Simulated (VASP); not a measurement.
# Sn: relaxation of cell and atoms with PBE

The system is Sn.

```xyz
2
Lattice="-2.9196 2.9196 1.5938 2.9196 -2.9196 1.5938 2.9196 2.9196 -1.5938" Properties=species:S:1:pos:R:3 pbc="T T T"
Sn    0.0000    0.0000    0.0000
Sn    0.0000    2.9196    0.7969
```

```yaml
Program: VASP 6.6.1
Task: relaxation of cell and atoms
Functional: PBE
Potentials_or_basis: VASP PAW PBE potentials, release 64 (Sn_d)
Cutoff: 600 eV
k_mesh: 10 × 10 × 10
Occupations: fermi-dirac, width 0.1 eV
Spin: no spin polarisation
Target_pressure: 40 GPa
Dipole_correction: no
Further_INCAR_settings: ALGO = Normal; EDIFF = 1e-07; IBRION = 2; EDIFFG = -0.01; NSW = 80; ISIF = 3
```

```
Relaxed volume                                             : 19.94 Å³/atom
Relaxed cell                                               : a = 4.003 Å, b = 4.003 Å, c = 4.003 Å, α = 97.28°, β = 97.28°, γ = 138.31°
Space group after relaxing (to 0.1 Å)                      : I4_1/amd (No. 141)
Energy change on relaxing (the run minimises the enthalpy) : +738.7 meV/atom
Ionic steps                                                : 11
Pressure after relaxing                                    : 39.9 GPa
Band gap on the k mesh                                     : zero (bands 14 and 15 overlap by 5.33 eV)
```

Step by step:
```csv
step,energy change (eV),largest force (eV/Å),pressure (GPa),volume (Å³)
1,0.0000,0.0000,2.40,54.34
2,34.9388,0.0000,857.33,18.04
3,0.2330,0.0000,11.18,48.46
4,0.5578,0.0000,19.57,45.02
5,1.6615,0.0000,43.74,39.18
6,1.4622,0.0000,39.56,39.95
7,1.5270,0.0000,40.92,39.69
8,1.3853,0.0000,37.99,40.26
9,1.4598,0.0000,39.55,39.96
10,1.4809,0.0000,40.02,39.87
11,1.4774,0.0000,39.94,39.88
```

Final structure:
```
Sn
1.0
    -2.64551    2.64551    1.42462
     2.64551   -2.64551    1.42462
     2.64551    2.64551   -1.42462
Sn
2
Cartesian
  0.0000 0.0000 0.0000
  0.0000 2.6455 0.7123
```

Levels at points of the mesh, in eV from the Fermi level:
```tsv
k point	band 12	band 13	band 14	band 15	band 16	band 17
(0.00, 0.00, 0.00)	-3.06	-3.06	-2.78	2.35	7.61	7.61
(0.50, 0.00, 0.00)	-6.89	-2.60	-1.88	-1.79	1.86	3.55
(0.50, 0.50, 0.00)	-10.98	0.43	0.43	2.03	2.03	7.46
(0.50, 0.50, 0.50)	-8.59	-6.93	-6.93	6.37	6.37	12.30
```

It took 25 min on 1 thread of Intel Xeon 8259CL (shared host), peak memory 0.29 GiB.

Caveat: the cell is relaxed towards a set pressure, so the run minimises the enthalpy, not the energy; the volume moved by over 15 % at a fixed basis, so the end points are rough; spin-orbit coupling is left out, which moves the levels of the heavy elements.
